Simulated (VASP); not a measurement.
# Mg2C (R-3m) in VASP: single point with PBE

Aim: the single point of Mg2C with PBE.

All numbers are computed with VASP 6.6.1; they aren't measurements. Logs are shortened: lines on timing, memory, paths and dates and some standing lists are left out, and cuts for length are marked.

**1. The cell of the first run**

The structure is trigonal, space group R-3m (No. 166). The conventional cell has a = 3.861 Å, b = 3.861 Å, c = 9.435 Å, α = 90.00°, β = 90.00°, γ = 120.00°. Mg (site symmetry 3m) has 4 C at 2.36 Å and 6 Mg at 2.73 Å within 3.1 Å. C (site symmetry -3m) has 8 Mg at 2.36 Å within 3.1 Å.

The cell was generated, and may not be a known phase.

**2. Single point, PBE**

INCAR

```
SYSTEM = Mg2C
ALGO = Normal
EDIFF = 1E-6
ENCUT = 600
GGA = PE
GGA_COMPAT = .FALSE.
ISIF = 2
ISMEAR = 0
LASPH = .TRUE.
LCHARG = .TRUE.
LELF = .TRUE.
LREAL = .FALSE.
LVHAR = .TRUE.
LWAVE = .FALSE.
NBANDS = 11
NELM = 120
PREC = Accurate
SIGMA = 0.1
```

KPOINTS

```
k-points
0
G
  6 6 6
  0 0 0
```

POSCAR

```
Mg2C
1.0
    1.9305812913      1.1146216292      3.1450752662
   -1.9305812913      1.1146216292      3.1450752662
    0.0000000000     -2.2292432554      3.1450752673
Mg C
2 1
Direct
    0.2499808663      0.2499808663      0.2499808663
    0.7500191337      0.7500191337      0.7500191337
    0.0000000000      0.0000000000      0.0000000000
```

Potentials or basis: VASP PAW PBE potentials, release 64 (Mg, C).

Run with:

```sh
$ cat potpaw_PBE.64/Mg/POTCAR potpaw_PBE.64/C/POTCAR > POTCAR
$ mpirun -np 1 vasp_std > vasp.out
```

OUTCAR:

```text
SYSTEM = Mg2C
   EDIFF = 1E-6
   ENCUT = 600
   GGA = PE
   ISIF = 2
   ISMEAR = 0
   LASPH = .TRUE.
   LREAL = .FALSE.
   NELM = 120
   PREC = Accurate

 ion  position               nearest neighbor table
   1  0.250  0.250  0.250-   3 2.36   3 2.36   3 2.36   3 2.36   2 2.73   2 2.73   2 2.73   2 2.73
                             2 2.73   2 2.73
   2  0.750  0.750  0.750-   3 2.36   3 2.36   3 2.36   3 2.36   1 2.73   1 2.73   1 2.73   1 2.73
                             1 2.73   1 2.73
   3  0.000  0.000  0.000-   1 2.36   2 2.36   2 2.36   1 2.36   2 2.36   2 2.36   1 2.36   1 2.36

  LATTYP: Found a trigonal (rhomboedric) cell.
 ALAT       =     3.8549998610
 COS(alpha) =     0.4984000914

  Lattice vectors:

 A1 = (   1.9305812913,   1.1146216292,   3.1450752662)
 A2 = (  -1.9305812913,   1.1146216292,   3.1450752662)
 A3 = (   0.0000000000,  -2.2292432554,   3.1450752673)

Analysis of symmetry for initial positions (statically):
=====================================================================
 Subroutine PRICEL returns:
 Original cell was already a primitive cell.

 Routine SETGRP: Setting up the symmetry group for a
 trigonal (rhombohedral) supercell.

 Subroutine GETGRP returns: Found 12 space group operations
 (whereof 12 operations were pure point group operations)
 out of a pool of 12 trial point group operations.

The static configuration has the point symmetry D_3d.

Analysis of symmetry for dynamics (positions and initial velocities):
=====================================================================
 Subroutine PRICEL returns:
 Original cell was already a primitive cell.

 Routine SETGRP: Setting up the symmetry group for a
 trigonal (rhombohedral) supercell.

 Subroutine GETGRP returns: Found 12 space group operations
 (whereof 12 operations were pure point group operations)
 out of a pool of 12 trial point group operations.

The dynamic configuration has the point symmetry D_3d.

 Subroutine INISYM returns: Found 12 space group operations
 (whereof 12 operations are pure point group operations),
 and found     1 'primitive' translations

----------------------------------------------------------------------------------------

                                     Primitive cell

  volume of cell :      40.6067

  direct lattice vectors                    reciprocal lattice vectors
     1.930581291  1.114621629  3.145075266     0.258989353  0.149527573  0.105985805
    -1.930581291  1.114621629  3.145075266    -0.258989353  0.149527573  0.105985805
     0.000000000 -2.229243255  3.145075267     0.000000000 -0.299055146  0.105985805

  length of vectors
     3.854999861  3.854999861  3.854999861     0.317280587  0.317280587  0.317280587

  position of ions in fractional coordinates (direct lattice)
     0.249980866  0.249980866  0.249980866
     0.750019134  0.750019134  0.750019134
     0.000000000  0.000000000  0.000000000

  ion indices of the primitive-cell ions
   primitive index   ion index
                 1           1
                 2           2
                 3           3

----------------------------------------------------------------------------------------

 KPOINTS: k-points

Automatic generation of k-mesh.
 Grid dimensions read from file:
 generate k-points for:    6    6    6

 Generating k-lattice:

  Cartesian coordinates                     Fractional coordinates (reciprocal lattice)
     0.043164892  0.024921262  0.017664301     0.166666667  0.000000000  0.000000000
    -0.043164892  0.024921262  0.017664301     0.000000000  0.166666667  0.000000000
     0.000000000 -0.049842524  0.017664301     0.000000000  0.000000000  0.166666667

  Length of vectors
     0.052880098  0.052880098  0.052880098

  Shift w.r.t. Gamma in fractional coordinates (k-lattice)
     0.000000000  0.000000000  0.000000000

 Subroutine IBZKPT returns following result:
 ===========================================

 Found     32 irreducible k-points:

 Following reciprocal coordinates:
            Coordinates               Weight
  0.000000  0.000000  0.000000      1.000000
  0.166667  0.000000  0.000000      6.000000
  0.333333  0.000000  0.000000      6.000000
  0.500000  0.000000 -0.000000      3.000000
  0.166667  0.166667  0.000000      6.000000
  0.333333  0.166667  0.000000     12.000000
[... 16 lines left out ...]
  0.500000  0.500000  0.166667      6.000000
 -0.333333  0.500000  0.166667     12.000000
 [... further k-points ...]
   k-points           NKPTS =     32   k-points in BZ     NKDIM =     32   number of bands    NBANDS=     11
   number of dos      NEDOS =    301   number of ions     NIONS =      3
   total plane-waves  NPLWV =  32768
   dimension x,y,z NGX =    32 NGY =   32 NGZ =   32
   dimension x,y,z NGXF=    64 NGYF=   64 NGZF=   64
   ions per type =               2   1
   NGX,Y,Z   is equivalent  to a cutoff of  13.80, 13.80, 13.80 a.u.
   NGXF,Y,Z  is equivalent  to a cutoff of  27.60, 27.60, 27.60 a.u.
 SYSTEM =  Mg2C
   PREC   = accura    normal or accurate (medium, high low for compatibility)
   ISTART =      0    job   : 0-new  1-cont  2-samecut
   ICHARG =      2    charge: 1-file 2-atom 10-const
   ISPIN  =      1    spin polarized calculation?
   LNONCOLLINEAR =      F non collinear calculations
   LSORBIT =      F    spin-orbit coupling
   LASPH  =      T    aspherical Exc in radial PAW
   ENCUT  =  600.0 eV  44.10 Ry    6.64 a.u.   7.70  7.70  7.70*2*pi/ulx,y,z
   NELM   =    120;   NELMIN=  2; NELMDL= -5     # of ELM steps
   EDIFF  = 0.1E-05   stopping-criterion for ELM
   LREAL  =      F    real-space projection
   EDIFFG = 0.1E-04   stopping-criterion for IOM
   NSW    =      0    number of steps for IOM
   IBRION =     -1    ionic relax: 0-MD 1-quasi-New 2-CG
   NFREE  =      0    steps in history (QN), initial steepest desc. (CG)
   ISIF   =      2    stress and relaxation
   ISYM   =      2    0-nonsym 1-usesym 2-fastsym
   POTIM  = 0.5000    time-step for ionic-motion
   TEBEG  =    0.0;   TEEND  =   0.0 temperature during run
   PSTRESS=    0.0 pullay stress
   NELECT =       8.0000    total number of electrons
   NUPDOWN=      -1.0000    fix difference up-down
   EMIN   =  10.00;   EMAX   =-10.00  energy-range for DOS
   EFERMI =   0.00;   METHOD = LEGACY
   ISMEAR =     0;   SIGMA  =   0.10  broadening in eV -4-tet -1-fermi 0-gaus
   EFERMI_NEDOS =   21; number of points for ismear=-14 and -15
   IALGO  =     38    algorithm
   IMIX   =      4    mixing-type and parameters
     AMIX     =   0.40;   BMIX     =  1.00
     AMIX_MAG =   1.60;   BMIX_MAG =  1.00
  volume/ion in A,a.u.               =      13.54        91.34
  Fermi-wavevector in a.u.,A,eV,Ry     =   0.952589  1.800132 12.346276  0.907426
  Thomas-Fermi vector in A             =   2.081166
   LORBIT       =      0    0 simple, 1 ext, 2 COOP (PROOUT), +10 PAW based schemes
   GGA     = PE    functional components
   LHFCALC =     F    Hartree Fock is set to
   AEXX    =    0.0000 exact exchange contribution
   IVDW    =     0    specifies the selected vdW correction
   LEPSILON=     F    determine dielectric tensor
   LRPA    =     F    only Hartree local field effects (RPA)
 non-spin polarized calculation
 Gauss-broadening in eV      SIGMA  =   0.10
  energy-cutoff  :      600.00
  volume of cell :       40.61
 maximum number of plane-waves:      1370
   NGX = 15   NGY = 15   NGZ = 15

 number of electron       8.0000000 magnetization

 Free energy of the ion-electron system (eV)
  ---------------------------------------------------
  ext. energy  EPLUGINS =         0.00000000
  ---------------------------------------------------
  free energy    TOTEN  =       -11.48006984 eV

  energy without entropy =      -11.48006984  energy(sigma->0) =      -11.48006984

 E-fermi :   4.0209     XC(G=0):  -9.8687

 val. band max:        3.6621485794   @ k =   0.0000   0.0000   0.0000
 cond. band min:       4.3854150690   @ k =   0.5000   0.5000   0.0000
 fundamental gap:      0.7232664896
 Fermi energy:         4.0208625556

 k-point     1 :       0.0000    0.0000    0.0000
  band No.  band energies     occupation
      1      -6.9710      2.00000
      2       3.6527      2.00000
      3       3.6527      2.00000
      4       3.6621      2.00000
      5       5.0290      0.00000
      6      10.1341      0.00000
      7      10.1341      0.00000
      8      10.1799      0.00000
      9      13.2435      0.00000
     10      13.2435      0.00000
     11      14.1836      0.00000

 k-point     2 :       0.1667    0.0000    0.0000
  band No.  band energies     occupation
      1      -6.6885      2.00000
      2       1.9470      2.00000
      3       3.5313      2.00000
      4       3.5385      2.00000
      5       6.2752      0.00000
      6       9.9268      0.00000
      7      10.3224      0.00000
      8      10.3541      0.00000
      9      12.0219      0.00000
     10      12.0419      0.00000
     11      13.6710      0.00000

 k-point     3 :       0.3333    0.0000    0.0000
  band No.  band energies     occupation
      1      -5.9746      2.00000
      2      -0.0804      2.00000
      3       3.3236      2.00000
      4       3.3284      2.00000
      5       6.9166      0.00000
      6       9.6015      0.00000
      7       9.6209      0.00000
      8       9.6760      0.00000
      9      13.2373      0.00000
     10      13.2776      0.00000
     11      13.8823      0.00000
[... 267 lines left out ...]
 k-point    23 :       0.5000    0.5000    0.1667
  band No.  band energies     occupation
      1      -5.1499      2.00000
      2      -0.0864      2.00000
      3       1.4418      2.00000
      4       2.3472      2.00000
      5       5.4204      0.00000
      6       8.6187      0.00000
      7      11.2496      0.00000
      8      11.9507      0.00000
      9      12.6073      0.00000
     10      15.6227      0.00000
     11      17.9005      0.00000

 k-point    24 :      -0.3333    0.5000    0.1667
  band No.  band energies     occupation
      1      -4.9664      2.00000
      2       0.0903      2.00000
      3       1.2576      2.00000
      4       1.4078      2.00000
      5       6.0858      0.00000
      6       9.1833      0.00000
      7      10.6384      0.00000
      8      11.6031      0.00000
      9      13.2725      0.00000
     10      14.7623      0.00000
     11      18.2656      0.00000

 [... further k-points ...]

------------------------ aborting loop because EDIFF is reached ----------------------------------------

  FORCE on cell =-STRESS in cart. coord.  units (eV):
  Direction    XX          YY          ZZ          XY          YZ          ZX
  --------------------------------------------------------------------------------------
  -------------------------------------------------------------------------------------
  Total       -0.0410959     -0.0410959      0.0253759      0.0000000      0.0000000      0.0000000
  in kB       -1.6214801     -1.6214801      1.0012326      0.0000000      0.0000000      0.0000000
  external PRESSURE =      -0.7472425 kB  Pullay stress =       0.0000000 kB

 VOLUME and BASIS-vectors are now :
 -----------------------------------------------------------------------------
  energy-cutoff  :      600.00
  volume of cell :       40.61
      direct lattice vectors                 reciprocal lattice vectors
     1.930581291  1.114621629  3.145075266     0.258989353  0.149527573  0.105985805
    -1.930581291  1.114621629  3.145075266    -0.258989353  0.149527573  0.105985805
     0.000000000 -2.229243255  3.145075267     0.000000000 -0.299055146  0.105985805

 POSITION                                       TOTAL-FORCE (eV/Angst)
 -----------------------------------------------------------------------------------
      0.00000      0.00000      2.35863         0.000000     -0.000000     -0.000942
      0.00000      0.00000      7.07660         0.000000      0.000000      0.000942
      0.00000      0.00000      0.00000         0.000000     -0.000000      0.000000
 -----------------------------------------------------------------------------------
    total drift:                               -0.000000     -0.000000      0.000000

  FREE ENERGIE OF THE ION-ELECTRON SYSTEM (eV)
  ---------------------------------------------------
  free  energy   TOTEN  =       -11.4800698408 eV

  energy  without entropy=      -11.4800698381  energy(sigma->0) =      -11.48006984
```

It took 11 s on 1 thread of Intel Xeon 8481C, shared host; peak memory 0.18 GiB.

Results:

```
Free energy            : -11.4801 eV
Pressure               : -0.1 GPa
Band gap on the k mesh : 0.72 eV (least direct gap 1.37 eV)
```

Levels at points of the mesh, in eV from the valence-band top:
```
           k point  band 2  band 3  band 4  band 5  band 6  band 7
(0.00, 0.00, 0.00)   -0.01   -0.01    0.00    1.37    6.47    6.47
(0.50, 0.00, 0.00)   -4.71   -0.43   -0.43    3.31    5.54    5.56
(0.50, 0.50, 0.00)   -4.02   -1.54   -1.52    0.72    4.01    8.81
(0.50, 0.50, 0.50)   -4.70   -0.44   -0.44    3.29    5.52    5.52
```

Caveat: semilocal functionals underestimate gaps, and a narrow one can read as zero. A k mesh can miss the band edges.
